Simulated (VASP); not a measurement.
# SmTa3Cl2 (P3m1) in VASP: notebook, part 2 of 2

VASP 6.6.1. Earlier steps stand in the parts before.

### 6 Single point, PBE

This run uses another cell than the first one, of 22.62 Å³/atom.

Contents of INCAR:

```
  PREC = Accurate
  ENCUT = 500
  EDIFF = 1E-6
  ISMEAR = 0
  SIGMA = 0.1
  LREAL = False
  LASPH = True
  NELM = 200
  ALGO = Normal
  ISIF = 2
  LWAVE = False
  LCHARG = True
  GGA = PE
  LELF = True
  LVHAR = True
  NBANDS = 38
  GGA_COMPAT = False
  LMAXMIX = 6
```

Contents of KPOINTS:

```
Automatic mesh
0
Gamma
  6 6 4
```

Contents of POSCAR:

```
SmTa3Cl2
1.0
    4.8361888763      0.0000000000      0.0000000000
   -2.4180944382      4.1882624244      0.0000000000
    0.0000000000      0.0000000000      6.7004137420
Sm Ta Cl
1 3 2
Direct
    0.6666666667      0.3333333333      0.9486713980
    0.0000000000      0.0000000000      0.5765372644
    0.3333333333      0.6666666667      0.4592693525
    0.6666666667      0.3333333333      0.4855677939
    0.0000000000      0.0000000000      0.9409594438
    0.3333333333      0.6666666667      0.0889947475
```

Potentials or basis: VASP PAW PBE potentials, release 64 (Sm_3, Ta_pv, Cl), 4f in core.

The run is started by

```console
$ cat potpaw_PBE.64/Sm_3/POTCAR potpaw_PBE.64/Ta_pv/POTCAR potpaw_PBE.64/Cl/POTCAR > POTCAR
$ mpirun -np 1 vasp_std > vasp.out
```

OUTCAR:

```text
PREC = Accurate
   ENCUT = 500
   EDIFF = 1E-6
   ISMEAR = 0
   LREAL = False
   LASPH = True
   NELM = 200
   ISIF = 2
   GGA = PE

 ion  position               nearest neighbor table
   1  0.667  0.333  0.949-   5 2.79   5 2.79   5 2.79   6 2.95   6 2.95   6 2.95   4 3.10   4 3.60

   2  0.000  0.000  0.577-   5 2.44   4 2.86   4 2.86   4 2.86   3 2.90   3 2.90   3 2.90
   3  0.333  0.667  0.459-   6 2.48   4 2.80   4 2.80   4 2.80   2 2.90   2 2.90   2 2.90
   4  0.667  0.333  0.486-   3 2.80   3 2.80   3 2.80   2 2.86   2 2.86   2 2.86   1 3.10   1 3.60

   5  0.000  0.000  0.941-   2 2.44   1 2.79   1 2.79   1 2.79
   6  0.333  0.667  0.089-   3 2.48   1 2.95   1 2.95   1 2.95

  LATTYP: Found a hexagonal cell.
 ALAT       =     4.8361888763
 C/A-ratio  =     1.3854739576

  Lattice vectors:

 A1 = (   4.8361888763,   0.0000000000,   0.0000000000)
 A2 = (  -2.4180944382,   4.1882624244,   0.0000000000)
 A3 = (   0.0000000000,   0.0000000000,   6.7004137420)

Analysis of symmetry for initial positions (statically):
=====================================================================
[... 183 lines left out ...]
 cond. band min:       4.6481254583   @ k =   0.3333   0.1667   0.2500
 fundamental gap:      0.0327498333
 Fermi energy:         4.6389116965

 k-point     1 :       0.0000    0.0000    0.0000
  band No.  band energies     occupation
      1     -37.1681      2.00000
      2     -29.8006      2.00000
      3     -29.7643      2.00000
      4     -29.6738      2.00000
      5     -29.6738      2.00000
      6     -29.5835      2.00000
[... 973 lines left out ...]
     37       7.4675      0.00000
     38       8.0146      0.00000

------------------------ aborting loop because EDIFF is reached ----------------------------------------

  FORCE on cell =-STRESS in cart. coord.  units (eV):
  Direction    XX          YY          ZZ          XY          YZ          ZX
  --------------------------------------------------------------------------------------
  -------------------------------------------------------------------------------------
  Total       -0.0219309     -0.0219309      0.0916385      0.0000000      0.0000000      0.0000000
  in kB       -0.2588974     -0.2588974      1.0818075      0.0000000      0.0000000      0.0000000
  external PRESSURE =       0.1880042 kB  Pullay stress =       0.0000000 kB

 VOLUME and BASIS-vectors are now :
 -----------------------------------------------------------------------------
  energy-cutoff  :      500.00
  volume of cell :      135.72
      direct lattice vectors                 reciprocal lattice vectors
     4.836188876  0.000000000  0.000000000     0.206774389  0.119381249  0.000000000
    -2.418094438  4.188262424  0.000000000     0.000000000  0.238762498  0.000000000
     0.000000000  0.000000000  6.700413742     0.000000000  0.000000000  0.149244515

 POSITION                                       TOTAL-FORCE (eV/Angst)
 -----------------------------------------------------------------------------------
      2.41809      1.39609      6.35649         0.000000      0.000000      0.006159
      0.00000      0.00000      3.86304         0.000000     -0.000000     -0.017910
     -0.00000      2.79217      3.07729        -0.000000      0.000000      0.044460
      2.41809      1.39609      3.25351         0.000000      0.000000     -0.034781
      0.00000      0.00000      6.30482         0.000000     -0.000000      0.010923
     -0.00000      2.79217      0.59630        -0.000000      0.000000     -0.008850
 -----------------------------------------------------------------------------------
    total drift:                                0.000000     -0.000000     -0.000675

  FREE ENERGIE OF THE ION-ELECTRON SYSTEM (eV)
  ---------------------------------------------------
  free  energy   TOTEN  =       -45.1536325568 eV

  energy  without entropy=      -45.1223913993  energy(sigma->0) =      -45.13801198
```

OSZICAR:

```text
N       E                     dE             d eps       ncg     rms          rms(c)
DAV:   1     0.537391863257E+03    0.53739E+03   -0.29500E+04  1824   0.141E+03
DAV:   2    -0.164041013684E+02   -0.55380E+03   -0.53989E+03  2042   0.405E+02
DAV:   3    -0.462556191783E+02   -0.29852E+02   -0.29142E+02  2344   0.840E+01
DAV:   4    -0.469706070535E+02   -0.71499E+00   -0.70860E+00  2336   0.125E+01
DAV:   5    -0.469856701793E+02   -0.15063E-01   -0.15040E-01  2346   0.180E+00    0.209E+01
DAV:   6    -0.455504628280E+02    0.14352E+01   -0.32579E+00  2264   0.919E+00    0.109E+01
DAV:   7    -0.453588152245E+02    0.19165E+00   -0.34423E+00  2416   0.905E+00    0.341E+00
DAV:   8    -0.451597523102E+02    0.19906E+00   -0.16242E+00  2432   0.538E+00    0.133E+00
DAV:   9    -0.451573225337E+02    0.24298E-02   -0.13231E-01  2422   0.192E+00    0.761E-01
DAV:  10    -0.451539467656E+02    0.33758E-02   -0.47835E-02  2452   0.121E+00    0.405E-01
DAV:  11    -0.451535712055E+02    0.37556E-03   -0.72670E-03  2446   0.537E-01    0.858E-02
DAV:  12    -0.451536227703E+02   -0.51565E-04   -0.34400E-04  2282   0.121E-01    0.423E-02
DAV:  13    -0.451536326157E+02   -0.98454E-05   -0.85995E-05  2222   0.586E-02    0.129E-02
DAV:  14    -0.451536325417E+02    0.73981E-07   -0.10159E-05  2224   0.233E-02    0.609E-03
DAV:  15    -0.451536325568E+02   -0.15077E-07   -0.12163E-06  1344   0.722E-03
   1 F= -.45153633E+02 E0= -.45138012E+02  d E =-.312412E-01
```

stdout:

```text
POSCAR found type information on POSCAR SmTaCl
 POSCAR found :  3 types and       6 ions
 scaLAPACK will be used
 LDA part: xc-table for (Slater+PW92), standard interpolation
 POSCAR, INCAR and KPOINTS ok, starting setup
 FFT: planning ... GRIDC
 FFT: planning ... GRID_SOFT
 FFT: planning ... GRID
 WAVECAR not read
 entering main loop
```

Wall time 3.4 min (1 thread of Intel Xeon 6975P-C (Granite Rapids), shared host); peak memory 0.3 GiB.

What came out:

```
Free energy            : -45.1536 eV
Pressure               : 0.0 GPa
Largest force          : 0.044 eV/Å
Band gap on the k mesh : zero (bands 29 and 30 overlap by 0.83 eV)
```

Forces in eV/Å, atoms in the order of the input:
```
Sm   0.000  0.000  0.006
Ta   0.000  0.000 -0.018
Ta   0.000  0.000  0.044
Ta   0.000  0.000 -0.035
Cl   0.000  0.000  0.011
Cl   0.000  0.000 -0.009
```

Levels at points of the mesh, in eV from the Fermi level:
```
           k point  band 27  band 28  band 29  band 30  band 31  band 32
(0.00, 0.00, 0.00)    -0.98    -0.47     0.32     0.32     0.93     0.93
(0.50, 0.00, 0.00)    -0.83    -0.80    -0.53    -0.39     1.59     1.62
(0.00, 0.00, 0.50)    -0.98     0.45     0.45     0.53     0.70     0.70
(0.50, 0.00, 0.50)    -0.87    -0.78    -0.50     0.56     1.03     1.47
```

Caveat: spin-orbit coupling is left out, which moves the levels of the heavy elements; the 4f electrons are frozen in the core, so they carry no moment and show no levels; the run has no spin polarisation.

### 7 Overview

```tsv
cell	k mesh	gap on the mesh (eV)	pressure (GPa)	largest force (eV/Å)
a = 4.828, b = 4.828, c = 6.519 Å, angles 90.0, 90.0, 120.0°, 6 atoms, atomic positions A	6 × 6 × 6	none	2.0	0.02
a = 4.837, b = 4.837, c = 6.697 Å, angles 90.0, 90.0, 120.0°, 6 atoms, atomic positions B	6 × 6 × 6	none	0.0	0.02
a = 4.836, b = 4.836, c = 6.695 Å, angles 90.0, 90.0, 120.0°, 6 atoms, atomic positions B	6 × 6 × 6	none	0.1	0.02
a = 4.836, b = 4.836, c = 6.700 Å, angles 90.0, 90.0, 120.0°, 6 atoms, atomic positions C	6 × 6 × 4	none	0.0	0.04
```

Alike in all rows: task single point; level PBE; potentials or basis VASP PAW PBE potentials, release 64 (Sm_3, Ta_pv, Cl), 4f in core; no spin polarisation; cutoff (eV) 500; smearing gaussian 0.1 eV.

Caveats: spin-orbit coupling is left out, which moves the levels of the heavy elements; the 4f electrons are frozen in the core, so they carry no moment and show no levels; the run has no spin polarisation.

Absolute energies hang on the potentials; compare differences alone.
